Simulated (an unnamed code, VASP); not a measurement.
# One calculation of KGa2CuSe4, two programs

```
CELL_PARAMETERS angstrom
2.94235 -2.94235 5.77358
2.94235 -2.94235 -5.77358
5.88469 5.88469 0.00000
ATOMIC_POSITIONS crystal
Ga 0.50000 0.50000 0.00000
Ga 0.00000 0.00000 0.50000
Ga 0.50000 0.00000 0.25000
Ga 0.00000 0.50000 0.75000
K 0.00000 0.00000 0.00000
K 0.00000 0.50000 0.25000
Cu 0.50000 0.50000 0.50000
Cu 0.50000 0.00000 0.75000
Se 0.12531 0.87531 0.25031
Se 0.62531 0.37531 0.75031
Se 0.62531 0.87531 0.49969
Se 0.12531 0.37531 0.99969
Se 0.62469 0.37469 0.24969
Se 0.12469 0.87469 0.74969
Se 0.62469 0.87469 0.00031
Se 0.12469 0.37469 0.50031
```

Alike in both runs: task single point; functional PBEsol; k mesh 4 × 4 × 2; occupations gaussian, width 0.1 eV; no spin polarisation.

|  | VASP | unnamed code |
| --- | --- | --- |
| version | VASP 6.6.1 | unnamed code |
| potentials or method | VASP PAW PBE potentials, release 64 (Ga_d, K_sv, Cu, Se) | scalar-relativistic, plane waves, PAW |
| plane-wave cutoff (eV) | 520 | 420 |
| valence electrons in the cell | 140 | 236 |

```tsv
	VASP	unnamed code	unnamed code less VASP
gap on the k mesh at the Fermi level (eV)	0.40	0.38	-0.013
least direct gap on the mesh (eV)	0.40	0.38	-0.013
pressure (GPa)	2.9	2.6	-0.26
rms of the force components (eV/Å)	1.358	1.340	-0.0176
```

VASP's potentials were made for PBE, not for PBEsol. The functional is the same, so the differences come from potentials, cutoffs and numerics. VASP's potentials hold 140 valence electrons a cell and the unnamed code's 236, so a difference there can come from the potentials and not from the codes.

Time and hardware:

|  | VASP | unnamed code |
| --- | --- | --- |
| wall time | not given | 31 s |
| run on | 1 core | 4 threads |
| processor | Intel Xeon 8259CL | Intel Xeon Platinum 8259CL (Skylake/Cascade Lake) |
| launch command | `mpirun -np 1 vasp_std > vasp.out` | `dft run input.yaml --threads 4 --pin off --max-ram 10240MiB --backend cpu --events-out ev --progress --plain --runs-dir out` |

Each time is that of a single run on a host shared with other jobs, which can slow it. A time includes anything else that the run computed. The unnamed code was a development build. These times show the scale of the cost.
